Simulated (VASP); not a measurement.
# CeMg2Os2 (P1) in VASP: single point with PBE

Aim: the single point of CeMg2Os2 with PBE.

All numbers are computed with VASP 6.6.1; they aren't measurements. Logs are shortened: lines on timing, memory, paths and dates and some standing lists are left out, and cuts for length are marked.

**1. The cell of the first run**

The typed cell holds 5 atoms: a = 4.084 Å, b = 4.137 Å, c = 5.640 Å, α = 90.56°, β = 89.16°, γ = 92.52°.

**2. Single point, PBE, collinear spin, ferrimagnetic start**

Input file INCAR:

```
SYSTEM = CeMg2Os2
PREC = Accurate
ENCUT = 600
EDIFF = 1E-6
ISMEAR = 1
SIGMA = 0.0123
LREAL = .False.
LASPH = .True.
NELM = 200
ALGO = Normal
ISIF = 2
LWAVE = .False.
LCHARG = .False.
ISPIN = 2
MAGMOM = 0 0 2 -2 1
LORBIT = 11
LMAXMIX = 6
GGA = PE
NBANDS = 28
GGA_COMPAT = .False.
```

Input file KPOINTS:

```
Automatic mesh
0
Gamma
  5 4 3
  0 0.5 0.5
```

Input file POSCAR:

```
CeMg2Os2
1.0
    4.0826410000     -0.0904140000      0.0300650000
   -0.0904140000      4.1359920000     -0.0200510000
    0.0407820000     -0.0271980000      5.6394130000
Mg Os Ce
2 2 1
Direct
    0.0722490000      0.5165470000      0.4650810000
    0.4867890000      0.9398460000      0.4943060000
    0.5293350000      0.5106330000      0.2405900000
    0.4768390000      0.4904560000      0.7929310000
    0.9564690000      0.9572630000      0.9511740000
```

Potentials or basis: VASP PAW PBE potentials, release 64 (Mg, Os, Ce).

On the command line:

```console
$ cat potpaw_PBE.64/Mg/POTCAR potpaw_PBE.64/Os/POTCAR potpaw_PBE.64/Ce/POTCAR > POTCAR
$ mpirun -np 1 vasp_std > vasp.out
```

OUTCAR:

```text
SYSTEM = CeMg2Os2
   PREC = Accurate
   ENCUT = 600
   EDIFF = 1E-6
   ISMEAR = 1
   LREAL = .False.
   LASPH = .True.
   NELM = 200
   ISIF = 2
   ISPIN = 2
   LORBIT = 11
   GGA = PE

 ion  position               nearest neighbor table
   1  0.072  0.517  0.465-   3 2.24   2 2.39   4 2.50   3 2.57   2 2.99   2 3.03   4 3.03   2 3.31
                             5 3.32
   2  0.487  0.940  0.494-   3 2.28   1 2.39   4 2.52   3 2.77   4 2.82   1 2.99   1 3.03   5 3.23
                             1 3.31   5 3.34
   3  0.529  0.511  0.241-   1 2.24   2 2.28   4 2.54   1 2.57   2 2.77   5 2.97   4 3.12
   4  0.477  0.490  0.793-   1 2.50   2 2.52   3 2.54   2 2.82   5 2.84   1 3.03   5 3.05   3 3.12
                             5 3.12   5 3.16
   5  0.956  0.957  0.951-   4 2.84   3 2.97   4 3.05   4 3.12   4 3.16   2 3.23   1 3.32   2 3.34

  LATTYP: Found a triclinic cell.
 ALAT       =     4.0837527019
 B/A-ratio  =     1.4544580694
 C/A-ratio  =     1.9640045810
 COS(alpha) =     0.0027244429
 COS(beta)  =     0.4967934210
 COS(gamma) =     0.7182009689

  Lattice vectors:

 A1 = (  -4.0826410000,   0.0904140000,  -0.0300650000)
 A2 = (  -4.1730550000,   4.2264060000,  -0.0501160000)
 A3 = (  -4.0330090000,  -4.0183800000,  -5.6494270000)

Analysis of symmetry for initial positions (statically):
=====================================================================
 Subroutine PRICEL returns:
 Original cell was already a primitive cell.

 Routine SETGRP: Setting up the symmetry group for a
 triclinic supercell.

 Subroutine GETGRP returns: Found  1 space group operations
 (whereof  1 operations were pure point group operations)
 out of a pool of  2 trial point group operations.

The static configuration has the point symmetry C_1 .

Analysis of symmetry for dynamics (positions and initial velocities):
=====================================================================
 Subroutine PRICEL returns:
 Original cell was already a primitive cell.

 Routine SETGRP: Setting up the symmetry group for a
 triclinic supercell.

 Subroutine GETGRP returns: Found  1 space group operations
 (whereof  1 operations were pure point group operations)
 out of a pool of  2 trial point group operations.

The dynamic configuration has the point symmetry C_1 .

Analysis of structural, dynamic, and magnetic symmetry:
=====================================================================
 Subroutine PRICEL returns:
 Original cell was already a primitive cell.

 Routine SETGRP: Setting up the symmetry group for a
 triclinic supercell.

 Subroutine GETGRP returns: Found  1 space group operations
 (whereof  1 operations were pure point group operations)
 out of a pool of  2 trial point group operations.

The overall configuration has the point symmetry C_1 .

 Subroutine INISYM returns: Found  1 space group operations
 (whereof  1 operations are pure point group operations),
 and found     1 'primitive' translations

----------------------------------------------------------------------------------------

                                     Primitive cell

  volume of cell :      95.1726

  direct lattice vectors                    reciprocal lattice vectors
     4.082641000 -0.090414000  0.030065000     0.245070806  0.005348853 -0.001746458
    -0.090414000  4.135992000 -0.020051000     0.005348853  0.241902361  0.001127976
     0.040782000 -0.027198000  5.639413000    -0.001287511  0.000831571  0.177336741

  length of vectors
     4.083752702  4.137028711  5.639626041     0.245135391  0.241964118  0.177343365

  position of ions in fractional coordinates (direct lattice)
     0.072249000  0.516547000  0.465081000
     0.486789000  0.939846000  0.494306000
     0.529335000  0.510633000  0.240590000
     0.476839000  0.490456000  0.792931000
     0.956469000  0.957263000  0.951174000

  ion indices of the primitive-cell ions
   primitive index   ion index
                 1           1
                 2           2
                 3           3
                 4           4
                 5           5

----------------------------------------------------------------------------------------

 KPOINTS: Automatic mesh

Automatic generation of k-mesh.
 Grid dimensions read from file:
 generate k-points for:    5    4    3

 Generating k-lattice:

  Cartesian coordinates                     Fractional coordinates (reciprocal lattice)
     0.049014161  0.001069771 -0.000349292     0.200000000  0.000000000  0.000000000
     0.001337213  0.060475590  0.000281994     0.000000000  0.250000000  0.000000000
    -0.000429170  0.000277190  0.059112247     0.000000000 -0.000000000  0.333333333

  Length of vectors
     0.049027078  0.060491030  0.059114455

  Shift w.r.t. Gamma in fractional coordinates (k-lattice)
     0.000000000  0.500000000  0.500000000

 Subroutine IBZKPT returns following result:
 ===========================================

 Found     30 irreducible k-points:

 Following reciprocal coordinates:
            Coordinates               Weight
  0.000000  0.125000  0.166667      2.000000
  0.200000  0.125000  0.166667      2.000000
  0.400000  0.125000  0.166667      2.000000
 -0.400000  0.125000  0.166667      2.000000
 -0.200000  0.125000  0.166667      2.000000
  0.000000  0.375000  0.166667      2.000000
[... 16 lines left out ...]
  0.400000  0.125000  0.500000      2.000000
 -0.400000  0.125000  0.500000      2.000000
 [... further k-points ...]
   k-points           NKPTS =     30   k-points in BZ     NKDIM =     30   number of bands    NBANDS=     28
   number of dos      NEDOS =    301   number of ions     NIONS =      5
   total plane-waves  NPLWV =  62208
   dimension x,y,z NGX =    36 NGY =   36 NGZ =   48
   dimension x,y,z NGXF=    72 NGYF=   72 NGZF=   96
   ions per type =               2   2   1
   NGX,Y,Z   is equivalent  to a cutoff of  14.66, 14.47, 14.15 a.u.
   NGXF,Y,Z  is equivalent  to a cutoff of  29.31, 28.93, 28.30 a.u.
 SYSTEM =  CeMg2Os2
   PREC   = accura    normal or accurate (medium, high low for compatibility)
   ISTART =      0    job   : 0-new  1-cont  2-samecut
   ICHARG =      2    charge: 1-file 2-atom 10-const
   ISPIN  =      2    spin polarized calculation?
   LNONCOLLINEAR =      F non collinear calculations
   LSORBIT =      F    spin-orbit coupling
   LASPH  =      T    aspherical Exc in radial PAW
   ENCUT  =  600.0 eV  44.10 Ry    6.64 a.u.   8.16  8.26 11.26*2*pi/ulx,y,z
   NELM   =    200;   NELMIN=  2; NELMDL= -5     # of ELM steps
   EDIFF  = 0.1E-05   stopping-criterion for ELM
   LREAL  =      F    real-space projection
   EDIFFG = 0.1E-04   stopping-criterion for IOM
   NSW    =      0    number of steps for IOM
   IBRION =     -1    ionic relax: 0-MD 1-quasi-New 2-CG
   NFREE  =      0    steps in history (QN), initial steepest desc. (CG)
   ISIF   =      2    stress and relaxation
   ISYM   =      2    0-nonsym 1-usesym 2-fastsym
   POTIM  = 0.5000    time-step for ionic-motion
   TEBEG  =    0.0;   TEEND  =   0.0 temperature during run
   PSTRESS=    0.0 pullay stress
   NELECT =      32.0000    total number of electrons
   NUPDOWN=      -1.0000    fix difference up-down
   EMIN   =  10.00;   EMAX   =-10.00  energy-range for DOS
   EFERMI =   0.00;   METHOD = LEGACY
   ISMEAR =     1;   SIGMA  =   0.01  broadening in eV -4-tet -1-fermi 0-gaus
   EFERMI_NEDOS =   21; number of points for ismear=-14 and -15
   IALGO  =     38    algorithm
   IMIX   =      4    mixing-type and parameters
     AMIX     =   0.40;   BMIX     =  1.00
     AMIX_MAG =   1.60;   BMIX_MAG =  1.00
  volume/ion in A,a.u.               =      19.03       128.45
  Fermi-wavevector in a.u.,A,eV,Ry     =   1.138381  2.151228 17.631935  1.295911
  Thomas-Fermi vector in A             =   2.275085
   LORBIT       =     11    0 simple, 1 ext, 2 COOP (PROOUT), +10 PAW based schemes
   GGA     = PE    functional components
   LHFCALC =     F    Hartree Fock is set to
   AEXX    =    0.0000 exact exchange contribution
   IVDW    =     0    specifies the selected vdW correction
   LEPSILON=     F    determine dielectric tensor
   LRPA    =     F    only Hartree local field effects (RPA)
 spin polarized calculation
 Methfessel and Paxton  Order N= 1 SIGMA  =   0.01
  energy-cutoff  :      600.00
  volume of cell :       95.17
 maximum number of plane-waves:      3187
 NGX is ok and might be reduce to    36

 number of electron      32.0000000 magnetization       0.0570316

 Free energy of the ion-electron system (eV)
  ---------------------------------------------------
  ext. energy  EPLUGINS =         0.00000000
  ---------------------------------------------------
  free energy    TOTEN  =       -28.61770830 eV

  energy without entropy =      -28.61769562  energy(sigma->0) =      -28.61770407

 E-fermi :   6.0636     XC(G=0): -11.0379

 val. band max:        6.0624479606   @ k =   0.0000   0.3750   0.5000
 cond. band min:       6.0670056165   @ k =   0.4000  -0.1250   0.1667
 fundamental gap:      0.0045576559
 Fermi energy:         6.0635746899

 spin component 1

 k-point     1 :       0.0000    0.1250    0.1667
  band No.  band energies     occupation
      1     -28.3496      1.00000
      2     -11.2704      1.00000
      3     -11.0656      1.00000
      4     -10.9698      1.00000
      5      -0.8167      1.00000
      6       2.3036      1.00000
[... 20 lines left out ...]
     27       9.0012      0.00000
     28       9.5135      0.00000

 k-point     2 :       0.2000    0.1250    0.1667
  band No.  band energies     occupation
      1     -28.3419      1.00000
      2     -11.2524      1.00000
      3     -11.1430      1.00000
      4     -11.0228      1.00000
      5      -0.4318      1.00000
      6       2.1646      1.00000
[... 674 lines left out ...]
 k-point    24 :      -0.4000    0.1250    0.5000
  band No.  band energies     occupation
      1     -28.3310      1.00000
      2     -11.3139      1.00000
      3     -11.2243      1.00000
      4     -11.0388      1.00000
      5       0.9480      1.00000
      6       2.4261      1.00000
[... 20 lines left out ...]
     27       8.7706      0.00000
     28       9.8636      0.00000

 [... further k-points ...]

 spin component 2

 k-point     1 :       0.0000    0.1250    0.1667
  band No.  band energies     occupation
      1     -28.3343      1.00000
      2     -11.2582      1.00000
      3     -11.0535      1.00000
      4     -10.9577      1.00000
      5      -0.8123      1.00000
      6       2.3072      1.00000
[... 20 lines left out ...]
     27       9.0077      0.00000
     28       9.5191      0.00000

 k-point     2 :       0.2000    0.1250    0.1667
  band No.  band energies     occupation
      1     -28.3267      1.00000
      2     -11.2403      1.00000
      3     -11.1331      1.00000
      4     -11.0083      1.00000
      5      -0.4275      1.00000
      6       2.1691      1.00000
[... 674 lines left out ...]
 k-point    24 :      -0.4000    0.1250    0.5000
  band No.  band energies     occupation
      1     -28.3157      1.00000
      2     -11.3038      1.00000
      3     -11.2123      1.00000
      4     -11.0245      1.00000
      5       0.9525      1.00000
      6       2.4317      1.00000
[... 20 lines left out ...]
     27       8.7779      0.00000
     28       9.8699      0.00000

 [... further k-points ...]

------------------------ aborting loop because EDIFF is reached ----------------------------------------

  FORCE on cell =-STRESS in cart. coord.  units (eV):
  Direction    XX          YY          ZZ          XY          YZ          ZX
  --------------------------------------------------------------------------------------
  -------------------------------------------------------------------------------------
  Total        9.9624796      6.7721848      6.8535653      1.2744685      2.8105404     -1.2401440
  in kB      167.7127835    114.0059510    115.3759472     21.4549665     47.3138784    -20.8771326
  external PRESSURE =     132.3648939 kB  Pullay stress =       0.0000000 kB

 VOLUME and BASIS-vectors are now :
 -----------------------------------------------------------------------------
  energy-cutoff  :      600.00
  volume of cell :       95.17
      direct lattice vectors                 reciprocal lattice vectors
     4.082641000 -0.090414000  0.030065000     0.245070806  0.005348853 -0.001746458
    -0.090414000  4.135992000 -0.020051000     0.005348853  0.241902361  0.001127976
     0.040782000 -0.027198000  5.639413000    -0.001287511  0.000831571  0.177336741

 POSITION                                       TOTAL-FORCE (eV/Angst)
 -----------------------------------------------------------------------------------
      0.26723      2.11725      2.61460        -5.150251     -1.582565      1.419589
      1.92257      3.82974      2.78339         1.204514      4.882954      0.906440
      2.12473      2.05757      1.36246         3.019613     -2.676301     -4.695694
      1.93476      1.96384      4.47617         0.551754     -0.943648      1.351387
      3.85716      3.84688      5.37363         0.374370      0.319560      1.018279
 -----------------------------------------------------------------------------------
    total drift:                               -0.000341      0.000765      0.000513

  FREE ENERGIE OF THE ION-ELECTRON SYSTEM (eV)
  ---------------------------------------------------
  free  energy   TOTEN  =       -28.6177082970 eV

  energy  without entropy=      -28.6176956166  energy(sigma->0) =      -28.61770407

 total charge

# of ion       s       p       d       f       tot
--------------------------------------------------
    1        0.275   0.240   0.062   0.000   0.578
    2        0.270   0.231   0.056   0.000   0.557
    3        0.735   0.385   6.290   0.000   7.409
    4        0.735   0.388   6.163   0.000   7.286
    5        2.056   5.682   0.914   1.004   9.656
--------------------------------------------------
tot          4.071   6.926  13.485   1.004  25.485

 magnetization (x)

# of ion       s       p       d       f       tot
--------------------------------------------------
    1       -0.000   0.000   0.000   0.000   0.001
    2       -0.000   0.000   0.000   0.000   0.000
    3        0.001   0.001   0.008   0.000   0.010
    4        0.000   0.001   0.006   0.000   0.008
    5        0.000   0.000   0.001   0.030   0.032
--------------------------------------------------
tot          0.001   0.003   0.016   0.030   0.050
```

It took 4.7 min on 1 thread of Intel Xeon 8481C, shared host; peak memory 0.41 GiB.

Results:

* Free energy: -28.6177 eV
* Pressure: 13.2 GPa
* Largest force: 6.191 eV/Å
* Net moment: 0.06 μB per cell
* Site moments: Mg +0.00; Os +0.01; Ce +0.03 μB
* Valence electrons inside the program's atomic spheres: Mg 0.58, 0.56; Os 7.41, 7.29; Ce 9.66

Forces on the atoms (eV/Å):
```
Mg  -5.150 -1.583  1.420
Mg   1.205  4.883  0.906
Os   3.020 -2.676 -4.696
Os   0.552 -0.944  1.351
Ce   0.374  0.320  1.018
```

Caveat: the k points lie up to 0.38 Å⁻¹ apart; the magnetic or orbital state may not be the lowest; the moments typed at the start vanished in this run; spin-orbit coupling is left out, which moves the levels of the heavy elements; semilocal functionals describe open f shells poorly, which spoils levels, moments and volumes; forces of over 1 eV/Å act on the atoms, so gaps and moduli don't describe the material at rest. The state reached can hang on the start; a lower one may exist.
